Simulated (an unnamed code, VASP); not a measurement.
## MgCd3O4: VASP beside the unnamed code

```
CELL_PARAMETERS angstrom
3.27589 0.00000 0.00000
0.00000 4.66674 0.00000
0.00000 0.00000 6.64273
ATOMIC_POSITIONS crystal
Mg 0.00000 0.00000 0.00000
Cd 0.50000 0.50000 0.24445
Cd 0.00000 0.00000 0.50000
Cd 0.50000 0.50000 0.75555
O 0.00000 0.50000 0.00000
O 0.50000 0.00000 0.22372
O 0.00000 0.50000 0.50000
O 0.50000 0.00000 0.77628
```

Alike in both runs: task single point; functional PBE; k mesh 6 × 4 × 4; occupations gaussian, width 0.1 eV; no spin polarisation.

|  | VASP | unnamed code |
| --- | --- | --- |
| version | VASP 6.6.1 | unnamed code |
| potentials or method | VASP PAW PBE potentials, release 64 (Mg_sv, Cd_sv_GW, O) | scalar-relativistic, plane waves, PAW |
| plane-wave cutoff (eV) | 840 | 420 |
| valence electrons in the cell | 94 | 94 |

The unnamed code gave:

```
gap on the k mesh at the Fermi level (eV) : none
pressure (GPa)                            : 0.0
```

Q: Estimate VASP's values.

A: gap on the k mesh at the Fermi level (eV): none; pressure (GPa): -0.2.

A gap of «none» marks a metal or a gap that the smearing closes. With one functional, cell and mesh, what is left measures potentials, basis and numerics.

Cost of the runs:

|  | VASP | unnamed code |
| --- | --- | --- |
| wall time | not given | 2.9 s |
| run on | 1 core | 4 threads |
| processor | Intel Xeon Platinum 8375C (Ice Lake) | Arm Neoverse V1 |
| launch command | `mpirun -np 1 vasp_std > vasp.out` | `dft run input.yaml --threads 4 --pin off --max-ram 8192MiB --backend cpu --events-out ev --progress --plain --runs-dir out` |

Each run was timed once on a host shared with other jobs, which can slow it. A time includes anything else that the run computed. The unnamed code was a development build. These times show the scale of the cost.
